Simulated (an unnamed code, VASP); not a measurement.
# GaN: VASP beside the unnamed code

Contents of POSCAR:

```
GaN
1.0
   -3.1799996605      0.0000000000      0.0000000000
   -1.5899998302     -2.7539604900      0.0000000000
   -2.3849997454     -1.3769802450     10.3320000000
Ga N
4 4
Direct
   -0.1197916667     -0.1197916667      0.9062500000
    0.1302083333      0.1302083333      0.4062500000
    0.5885416667      0.5885416667      0.1562500000
    0.3385416667      0.3385416667      0.6562500000
    0.2864583333      0.2864583333      0.0937500000
    0.0364583333      0.0364583333      0.5937500000
    0.4947916667      0.4947916667      0.3437500000
    0.2447916667      0.2447916667      0.8437500000
```

File INCAR.step1:

```
SYSTEM = GaN
PREC = Accurate
ENCUT = 520
ISMEAR = 0
SIGMA = 0.05
LREAL = .False.
LASPH = .True.
NELM = 100
NBANDS = 46
GGA = PE
ALGO = Normal
EDIFF = 1E-4
LWAVE = .True.
LCHARG = .False.
```

The input INCAR.step2:

```
SYSTEM = GaN
PREC = Accurate
ENCUT = 520
EDIFF = 1E-7
ISMEAR = 0
SIGMA = 0.05
LREAL = .False.
LASPH = .True.
NELM = 100
ALGO = Normal
ISIF = 2
LWAVE = .False.
LCHARG = .True.
METAGGA = R2SCAN
LMIXTAU = .True.
LELF = .True.
LVHAR = .True.
NBANDS = 46
ISTART = 1
```

Contents of KPOINTS:

```
Automatic mesh
0
Gamma
  10 10 3
  0 0 0
```

Input for the unnamed code:

```yaml
crystal:
  lattice:
    - [-3.1799996605, 0.0, 0.0]
    - [-1.5899998302, -2.75396049, 0.0]
    - [-2.3849997454, -1.376980245, 10.332]
  atoms:
    - { symbol: Ga, position: [-0.1197916667, -0.1197916667, 0.90625] }
    - { symbol: Ga, position: [0.1302083333, 0.1302083333, 0.40625] }
    - { symbol: Ga, position: [0.5885416667, 0.5885416667, 0.15625] }
    - { symbol: Ga, position: [0.3385416667, 0.3385416667, 0.65625] }
    - { symbol: "N", position: [0.2864583333, 0.2864583333, 0.09375] }
    - { symbol: "N", position: [0.0364583333, 0.0364583333, 0.59375] }
    - { symbol: "N", position: [0.4947916667, 0.4947916667, 0.34375] }
    - { symbol: "N", position: [0.2447916667, 0.2447916667, 0.84375] }
basis:
  ecutwfc: 500
kpoints:
  mp_grid: { grid: [10, 10, 3] }
hamiltonian:
  xc: r2scan
scf:
  occupations: { method: gaussian, width: 0.05 }
output:
  forces: true
  stress: true
  eigenvalues: true
```

Alike in both runs: task single point; functional r2SCAN; k mesh 10 × 10 × 3; occupations gaussian, width 0.05 eV; no spin polarisation.

|  | VASP | unnamed code |
| --- | --- | --- |
| version | VASP 6.6.1 | unnamed code |
| potentials or method | VASP PAW PBE potentials, release 64 (Ga_d, N), cutoff 520 eV | scalar-relativistic, plane waves, PAW |
| valence electrons in the cell | 72 | 72 |

|  | VASP | unnamed code | unnamed code less VASP |
| --- | --- | --- | --- |
| gap on the k mesh at the Fermi level (eV) | 1.52 | 1.53 | +0.007 |
| least direct gap on the mesh (eV) | 1.52 | 1.53 | +0.007 |
| pressure (GPa) | 0.8 | -0.3 | -1.05 |
| traceless stress, the component that is largest in VASP (GPa) | 5.67 | 5.83 | +0.155 |
| rms of the force components (eV/Å) | 0.319 | 0.316 | -0.0026 |

VASP's potentials were made for PBE, not for r2SCAN. Atom by atom the forces differ by 0.016 eV/Å (rms over components). The functional is the same, so the differences come from potentials, cutoffs and numerics.

Cost of the runs:

- unnamed code: 41 s of wall time on 2 threads of a virtual AMD Turin (Zen 5), started by `dft run input.yaml --threads 2 --pin off --max-ram 5120MiB --backend cpu --events-out ev --progress --plain --runs-dir out`.

Each run was timed once on a shared host, so it is rough. A time includes anything else that the run computed. The unnamed code was a development build.
